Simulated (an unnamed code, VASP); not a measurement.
# Two plane-wave programs on PbSe

POSCAR

```
PbSe
1.0
    0.0000000000      3.0886849869      3.0886849869
    3.0886849869      0.0000000000      3.0886849869
    3.0886849869      3.0886849869      0.0000000000
Pb Se
1 1
Direct
    0.0000000000      0.0000000000      0.0000000000
    0.5000000000      0.5000000000      0.5000000000
```

The input INCAR.step1:

```
ALGO = Normal
EDIFF = 1E-5
ENCUT = 550
GGA = PE
GGA_COMPAT = F
ISMEAR = 0
LASPH = T
LCHARG = F
LREAL = F
LWAVE = T
NBANDS = 17
NELM = 120
PREC = Accurate
SIGMA = 0.01
```

The input INCAR.step2:

```
ALGO = Normal
EDIFF = 1E-6
ENCUT = 550
GGA_COMPAT = F
ISIF = 2
ISMEAR = 0
ISTART = 1
LASPH = T
LCHARG = T
LELF = T
LMIXTAU = T
LREAL = F
LVHAR = T
LWAVE = F
METAGGA = R2SCAN
NBANDS = 17
NELM = 120
PREC = Accurate
SIGMA = 0.01
```

KPOINTS

```
k-points
0
Gamma
  8 8 8
```

Input for the unnamed code:

```yaml
crystal:
  lattice:
    - [0.0, 3.0886849869, 3.0886849869]
    - [3.0886849869, 0.0, 3.0886849869]
    - [3.0886849869, 3.0886849869, 0.0]
  atoms:
    - { symbol: Pb, position: [0.0, 0.0, 0.0] }
    - { symbol: Se, position: [0.5, 0.5, 0.5] }
kpoints:
  mp_grid: { grid: [8, 8, 8] }
  band_path:
    path:
      - [0.0, 0.0, 0.0]
      - [0.5, 0.0, 0.5]
      - [0.625, 0.25, 0.625]
      - [0.375, 0.375, 0.75]
      - [0.5, 0.5, 0.5]
      - [0.5, 0.25, 0.75]
      - [0.0, 0.0, 0.5]
    npoints: 1
hamiltonian:
  xc: r2scan
scf:
  occupations: { method: fixed }
  n_extra_bands: 4
output:
  forces: true
  stress: true
  eigenvalues: true
```

Alike in both runs: task single point; functional r2SCAN; k mesh 8 × 8 × 8; no spin polarisation.

|  | VASP | unnamed code |
| --- | --- | --- |
| version | VASP 6.6.1 | unnamed code |
| potentials or method | VASP PAW PBE potentials, release 64 (Pb_d, Se) | plane waves, PAW |
| plane-wave cutoff (eV) | 550 | 500 |
| occupations | gaussian, width 0.01 eV | fixed |
| valence electrons in the cell | 20 | 30 |

|  | VASP | unnamed code | unnamed code less VASP |
| --- | --- | --- | --- |
| gap on the k mesh at the Fermi level (eV) | 0.67 | 0.66 | -0.006 |
| pressure (GPa) | 0.0 | 0.0 | -0.02 |

VASP's potentials were made for PBE, not for r2SCAN. VASP's potentials hold 20 valence electrons a cell and the unnamed code's 30, so a difference there can come from the potentials and not from the codes.

Spin-orbit coupling is off throughout.

Cost of the runs:

|  | unnamed code | VASP |
| --- | --- | --- |
| wall time | 4.9 s | not given |
| run on | 2 threads | 1 core |
| processor | Intel Xeon at 2.5 GHz (Skylake/Cascade Lake) | Intel Xeon 8259CL |
| launch command | `dft run input.yaml --threads 2 --pin off --max-ram 3686MiB --backend cpu --events-out ev --progress --plain --runs-dir out` | `mpirun -np 1 vasp_std > vasp.out` |

Each run was timed once on a host shared with other jobs, which can slow it. A run may also have computed things that aren't shown. The unnamed code was a development build. These times show the scale of the cost.
